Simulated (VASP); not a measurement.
# BN (P6_3/mmc) in VASP: a series of runs, part 2 of 2

VASP 6.6.1.

## Step 4: Single point, PBEsol (zz strain of +1 %)

INCAR

```
PREC = Accurate
ENCUT = 600
EDIFF = 1E-6
ISMEAR = -1
SIGMA = 0.03
LREAL = False
LASPH = True
NELM = 120
ALGO = Normal
ISIF = 2
LWAVE = False
LCHARG = False
GGA = PS
NBANDS = 16
GGA_COMPAT = False
```

KPOINTS

```
Automatic mesh
0
Gamma
  11 11 4
```

POSCAR

```
BN
1.0
    2.5039917043      0.0000000000      0.0000000000
   -1.2519958522      2.1685204268      0.0000000000
    0.0000000000      0.0000000000      6.7278120000
B N
2 2
Direct
    0.3333333333      0.6666666667      0.2500000000
    0.6666666667      0.3333333333      0.7500000000
    0.3333333333      0.6666666667      0.7500000000
    0.6666666667      0.3333333333      0.2500000000
```

Potentials or basis: VASP PAW PBE potentials, release 64 (B, N).

On the command line:

```sh
$ cat potpaw_PBE.64/B/POTCAR potpaw_PBE.64/N/POTCAR > POTCAR
$ mpirun -np 1 vasp_std > vasp.out
```

OUTCAR:

```text
PREC = Accurate
   ENCUT = 600
   EDIFF = 1E-6
   ISMEAR = -1
   LREAL = False
   LASPH = True
   NELM = 120
   ISIF = 2
   GGA = PS

 ion  position               nearest neighbor table
   1  0.333  0.667  0.250-   4 1.45   4 1.45   4 1.45
   2  0.667  0.333  0.750-   3 1.45   3 1.45   3 1.45
   3  0.333  0.667  0.750-   2 1.45   2 1.45   2 1.45
   4  0.667  0.333  0.250-   1 1.45   1 1.45   1 1.45

  LATTYP: Found a hexagonal cell.
 ALAT       =     2.5039917043
 C/A-ratio  =     2.6868347800

  Lattice vectors:

 A1 = (   2.5039917043,   0.0000000000,   0.0000000000)
 A2 = (  -1.2519958522,   2.1685204268,   0.0000000000)
 A3 = (   0.0000000000,   0.0000000000,   6.7278120000)

Analysis of symmetry for initial positions (statically):
=====================================================================
 Subroutine PRICEL returns:
 Original cell was already a primitive cell.

 Routine SETGRP: Setting up the symmetry group for a
 hexagonal supercell.

[... 171 lines left out ...]

 E-fermi :   2.7190     XC(G=0): -10.2152

 val. band max:        2.1109273507   @ k =   0.3636   0.2727   0.0000
 cond. band min:       6.3579859594   @ k =   0.4545   0.0909   0.0000
 fundamental gap:      4.2470586087
 Fermi energy:         2.7189582629

 k-point     1 :       0.0000    0.0000    0.0000
  band No.  band energies     occupation
      1     -15.6625      2.00000
      2     -15.3878      2.00000
      3      -4.1507      2.00000
      4      -2.1050      2.00000
      5       0.7790      2.00000
      6       0.7790      2.00000
[... 433 lines left out ...]
      3      -2.6404      2.00000
      4      -2.5850      2.00000
      5      -2.3494      2.00000
      6      -1.0932      2.00000
[... 8 lines left out ...]
     15      16.8760      0.00000
     16      16.9255      0.00000

 [... further k-points ...]

------------------------ aborting loop because EDIFF is reached ----------------------------------------

  FORCE on cell =-STRESS in cart. coord.  units (eV):
  Direction    XX          YY          ZZ          XY          YZ          ZX
  --------------------------------------------------------------------------------------
  -------------------------------------------------------------------------------------
  Total        0.1196402      0.1196402      0.0874751     -0.0000000      0.0000000     -0.0000000
  in kB        5.2470789      5.2470789      3.8364065     -0.0000000      0.0000000     -0.0000000
  external PRESSURE =       4.7768547 kB  Pullay stress =       0.0000000 kB

 VOLUME and BASIS-vectors are now :
 -----------------------------------------------------------------------------
  energy-cutoff  :      600.00
  volume of cell :       36.53
      direct lattice vectors                 reciprocal lattice vectors
     2.503991704  0.000000000  0.000000000     0.399362345  0.230571958  0.000000000
    -1.251995852  2.168520427  0.000000000     0.000000000  0.461143915  0.000000000
     0.000000000  0.000000000  6.727812000     0.000000000  0.000000000  0.148636734

 POSITION                                       TOTAL-FORCE (eV/Angst)
 -----------------------------------------------------------------------------------
     -0.00000      1.44568      1.68195         0.000000     -0.000000      0.000000
      1.25200      0.72284      5.04586        -0.000000      0.000000      0.000000
     -0.00000      1.44568      5.04586        -0.000000     -0.000000      0.000000
      1.25200      0.72284      1.68195         0.000000      0.000000      0.000000
 -----------------------------------------------------------------------------------
    total drift:                               -0.000000      0.000000      0.000000

  FREE ENERGIE OF THE ION-ELECTRON SYSTEM (eV)
  ---------------------------------------------------
  free  energy   TOTEN  =       -36.5745795653 eV

  energy  without entropy=      -36.5745795653  energy(sigma->0) =      -36.57457957
```

stdout:

```text
POSCAR found type information on POSCAR B N
 POSCAR found :  2 types and       4 ions
 scaLAPACK will be used
 -----------------------------------------------------------------------------
|                                                                             |
|                                                                             |
|     You enforced a specific xc type in the INCAR file but a different       |
|     I HOPE YOU KNOW WHAT YOU ARE DOING!                                     |
|                                                                             |
 -----------------------------------------------------------------------------

 LDA part: xc-table for (Slater+PW92), standard interpolation
 POSCAR, INCAR and KPOINTS ok, starting setup
 FFT: planning ... GRIDC
 FFT: planning ... GRID_SOFT
 FFT: planning ... GRID
 WAVECAR not read
 entering main loop
```

It took 23 s on 1 thread of Intel Xeon Platinum 8375C at 2.90GHz (Ice Lake), shared host; peak memory 0.16 GiB.

What came out:

```yaml
Free_energy: -36.5746 eV
Pressure: 0.5 GPa
Band_gap_on_the_k_mesh: 4.25 eV (least direct gap 4.61 eV)
```

Caveat: the cell differs from its parent crystal (zz strain of +1 %); the PAW data sets were made with another functional, which shifts forces and pressure a little; this functional lacks dispersion, which binds layers or chains, so the pressure and a relaxed spacing across them are unreliable.

## Step 5: The runs side by side

```tsv
cell	gap on the mesh (eV)	pressure (GPa)
a = 2.504, b = 2.504, c = 6.528 Å, angles 90.0, 90.0, 120.0°, 4 atoms	4.20	0.8
a = 2.504, b = 2.504, c = 6.595 Å, angles 90.0, 90.0, 120.0°, 4 atoms	4.22	0.7
a = 2.504, b = 2.504, c = 6.728 Å, angles 90.0, 90.0, 120.0°, 4 atoms	4.25	0.5
```

Alike in all rows: task single point; level PBEsol; potentials or basis VASP PAW PBE potentials, release 64 (B, N); no spin polarisation; k mesh 11 × 11 × 4; cutoff (eV) 600; smearing fermi-dirac 0.03 eV.

Caveats: the PAW data sets were made with another functional, which shifts forces and pressure a little; this functional lacks dispersion, which binds layers or chains, so the pressure and a relaxed spacing across them are unreliable.

Total energies depend on the potentials used, so only differences within one code and one set of settings carry meaning.
